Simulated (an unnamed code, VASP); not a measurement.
# W2Cl: VASP beside the unnamed code

INCAR

```
PREC = Accurate ; ENCUT = 520
EDIFF = 1E-7 ; ISMEAR = 0
SIGMA = 0.1 ; LREAL = False
LASPH = True ; NELM = 150
ALGO = Normal ; ISIF = 2
LWAVE = False ; LCHARG = False
ISPIN = 2 ; MAGMOM = 0 0 0 0 0 0
LORBIT = 11 ; LMAXMIX = 4
GGA = PE ; NBANDS = 48
```

Contents of KPOINTS:

```
Automatic mesh
0
Gamma
  4 4 4
```

Contents of POSCAR:

```
W2Cl
1.0
    0.0000000000      3.8804466515      3.8804466515
    3.8804466515      0.0000000000      3.8804466515
    3.8804466515      3.8804466515      0.0000000000
W Cl
4 2
Direct
    0.6250000000      0.6250000000      0.6250000000
    0.1250000000      0.6250000000      0.6250000000
    0.6250000000      0.6250000000      0.1250000000
    0.6250000000      0.1250000000      0.6250000000
    0.0000000000      0.0000000000      0.0000000000
    0.2500000000      0.2500000000      0.2500000000
```

Input for the unnamed code:

```yaml
crystal:
  lattice:
    - [0.0, 3.8804466515, 3.8804466515]
    - [3.8804466515, 0.0, 3.8804466515]
    - [3.8804466515, 3.8804466515, 0.0]
  atoms:
    - { symbol: W, position: [0.625, 0.625, 0.625] }
    - { symbol: W, position: [0.125, 0.625, 0.625] }
    - { symbol: W, position: [0.625, 0.625, 0.125] }
    - { symbol: W, position: [0.625, 0.125, 0.625] }
    - { symbol: Cl, position: [0.0, 0.0, 0.0] }
    - { symbol: Cl, position: [0.25, 0.25, 0.25] }
basis:
  ecutwfc: 420
kpoints:
  mp_grid: { grid: [4, 4, 4] }
hamiltonian:
  xc: pbe
scf:
  occupations: { method: gaussian, width: 0.1 }
  lower_state_search: "off"
output:
  forces: true
  stress: true
  eigenvalues: true
  populations: true
magnetization:
  spin_polarized: true
```

Alike in both runs: task single point; functional PBE; k mesh 4 × 4 × 4; occupations gaussian, width 0.1 eV; collinear spin.

```csv
,VASP,unnamed code
version,VASP 6.6.1,unnamed code
potentials or method,"VASP PAW PBE potentials, release 64 (W_sv, Cl)","scalar-relativistic, plane waves, PAW"
plane-wave cutoff (eV),520,420
valence electrons in the cell,70,70
```

```tsv
	VASP	unnamed code	unnamed code less VASP
gap on the k mesh at the Fermi level (eV)	none	none	-
pressure (GPa)	-4.8	-5.0	-0.22
```

A gap of «none» marks a metal or a gap that the smearing closes. The functional is the same, so the differences come from potentials, cutoffs and numerics. The unnamed code's warnings: no starting moments, stability check not made.

Neither program's run includes spin-orbit coupling.

Cost of the runs:

- unnamed code: 2.5 s of wall time on 1 thread of an AMD EPYC 9R45 (Zen 5), started by `dft run input.yaml --threads 1 --pin off --max-ram 2560MiB --backend cpu --events-out ev --progress --plain --runs-dir out`.

Each time is that of a single run on a host shared with other jobs, which can slow it. A run may also have computed things that aren't shown. The unnamed code was a development build.
